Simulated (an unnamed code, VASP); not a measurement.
**Two plane-wave programs on Al2GaN3**

INCAR

```
  ALGO = Normal
  EDIFF = 1E-6
  EDIFFG = -0.01
  ENCUT = 600
  GGA = PE
  IBRION = 2
  ISIF = 3
  ISMEAR = 0
  LASPH = True
  LCHARG = False
  LREAL = False
  LWAVE = False
  NELM = 60
  NSW = 100
  PREC = Accurate
  SIGMA = 0.02
```

Contents of KPOINTS:

```
k-points
0
Gamma
  6 6 6
```

Contents of POSCAR:

```
Al2GaN3
1.0
    4.7328207577     -2.7307599020      0.0000000000
    4.7328207577      2.7307599020      0.0000000000
    0.0000000000      0.0000000000      5.0985069244
Al Ga N
4 2 6
Direct
    0.8334466298      0.5021708116      0.0002285536
    0.4978291884      0.1665533702      0.0002285536
    0.5021708116      0.8334466298      0.5002285536
    0.1665533702      0.4978291884      0.5002285536
    0.1690788926      0.8309211074      0.0007995407
    0.8309211074      0.1690788926      0.5007995407
    0.1666812512      0.4908873932      0.8752052116
    0.5091126068      0.8333187488      0.8752052116
    0.8243764452      0.1756235548      0.8883329289
    0.1756235548      0.8243764452      0.3883329289
    0.4908873932      0.1666812512      0.3752052116
    0.8333187488      0.5091126068      0.3752052116
```

Input for the unnamed code:

```yaml
crystal:
  lattice:
    - [4.7328207577, -2.730759902, 0.0]
    - [4.7328207577, 2.730759902, 0.0]
    - [0.0, 0.0, 5.0985069244]
  atoms:
    - { symbol: Al, position: [0.8334466298, 0.5021708116, 0.0002285536] }
    - { symbol: Al, position: [0.4978291884, 0.1665533702, 0.0002285536] }
    - { symbol: Al, position: [0.5021708116, 0.8334466298, 0.5002285536] }
    - { symbol: Al, position: [0.1665533702, 0.4978291884, 0.5002285536] }
    - { symbol: Ga, position: [0.1690788926, 0.8309211074, 0.0007995407] }
    - { symbol: Ga, position: [0.8309211074, 0.1690788926, 0.5007995407] }
    - { symbol: "N", position: [0.1666812512, 0.4908873932, 0.8752052116] }
    - { symbol: "N", position: [0.5091126068, 0.8333187488, 0.8752052116] }
    - { symbol: "N", position: [0.8243764452, 0.1756235548, 0.8883329289] }
    - { symbol: "N", position: [0.1756235548, 0.8243764452, 0.3883329289] }
    - { symbol: "N", position: [0.4908873932, 0.1666812512, 0.3752052116] }
    - { symbol: "N", position: [0.8333187488, 0.5091126068, 0.3752052116] }
basis:
  ecutwfc: 420
kpoints:
  mp_grid: { grid: [6, 6, 6] }
hamiltonian:
  xc: pbe
scf:
  occupations: { method: gaussian, width: 0.02 }
output:
  forces: true
  stress: true
  eigenvalues: true
relax:
  adjacent_minimum: "off"
  f_tol: 0.01
  max_steps: 80
  cell: { stress_tol: 0.05 }
```

Alike in both runs: task relaxation of cell and atoms; functional PBE; k mesh 6 × 6 × 6; occupations gaussian, width 0.02 eV; no spin polarisation.

```csv
,VASP,unnamed code
version,VASP 6.6.1,unnamed code
potentials or method,"VASP PAW PBE potentials, release 64 (Al, Ga_d, N), cutoff 600 eV","scalar-relativistic, plane waves, PAW"
valence electrons in the cell,68,68
```

VASP gave:

| Quantity | Value |
| --- | --- |
| gap on the k mesh at the Fermi level, each at its own relaxed structure (eV) | 3.25 |
| relaxed volume (Å³/atom) | 10.99 |
| relaxed cell length with the largest relative difference (Å) | 5.466 |

Q: What did the unnamed code give for the same quantities?

A: gap on the k mesh at the Fermi level, each at its own relaxed structure (eV): 3.23; relaxed volume (Å³/atom): 11.01; relaxed cell length with the largest relative difference (Å): 5.468.

How long it took:

|  | unnamed code | VASP |
| --- | --- | --- |
| wall time | 144 s | not given |
| run on | 1 thread | 1 core |
| processor | Intel Xeon at 2.3 GHz | AMD EPYC 9R45 (Zen 5) |
| launch command | `dft run input.yaml --threads 1 --pin off --max-ram 2304MiB --backend cpu --events-out ev --progress --plain --runs-dir out` | `mpirun -np 1 vasp_std > vasp.out` |

Each time is that of a single run on a shared host, so it is rough. The unnamed code's time covers its whole relaxation, of 4 steps. The unnamed code was a development build. These times show the scale of the cost.
